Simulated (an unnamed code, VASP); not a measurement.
**Two plane-wave programs on Ga8N7**

```
Ga N
1.0
    -3.18258    0.00000   -5.18543
    -3.18258    0.00000    5.18543
     3.18258    5.51239    0.00000
Ga N
8 7
Direct
  0.16698 0.16919 0.33361
  0.66397 0.66563 0.33057
  0.16227 0.16136 0.83463
  0.66976 0.66642 0.83530
  0.08613 0.58727 0.16968
  0.58329 0.08500 0.16913
  0.08559 0.58369 0.66652
  0.58276 0.08189 0.66995
  0.97829 0.35727 0.33319
  0.47879 0.85478 0.83683
  0.98263 0.35609 0.83674
  0.88842 0.76238 0.16114
  0.38990 0.26407 0.16407
  0.89631 0.77118 0.66587
  0.39847 0.27778 0.66922
```

Alike in both runs: task relaxation of cell and atoms; functional PBEsol; k mesh 3 × 3 × 3; occupations gaussian, width 0.1 eV; no spin polarisation.

|  | VASP | unnamed code |
| --- | --- | --- |
| version | VASP 6.6.1 | unnamed code |
| potentials or method | VASP PAW PBE potentials, release 64 (Ga_d, N) | scalar-relativistic, plane waves, PAW |
| plane-wave cutoff (eV) | 600 | 420 |
| valence electrons in the cell | 139 | 139 |

```tsv
	VASP	unnamed code	unnamed code less VASP
gap on the k mesh at the Fermi level, each at its own relaxed structure (eV)	none	none	-
relaxed volume (Å³/atom)	12.03	12.05	+0.021
relaxed length of the cell vector where the two differ most in proportion (Å)	6.354	6.361	+0.0069
```

VASP's potentials were made for PBE, not for PBEsol. A gap of «none» marks a metal or a gap that the smearing closes.

The k mesh is coarse, so the values compare programs but aren't converged.

How long it took:

- unnamed code: 38 s of wall time on 4 threads of an Intel Xeon Platinum 8375C (Ice Lake), started by `dft run input.yaml --threads 4 --pin off --max-ram 9216MiB --backend cpu --events-out ev --progress --plain --runs-dir out`.

Each time is that of a single run on a host shared with other jobs, which can slow it. The unnamed code's time covers its whole relaxation, of 6 steps. The unnamed code was a development build.
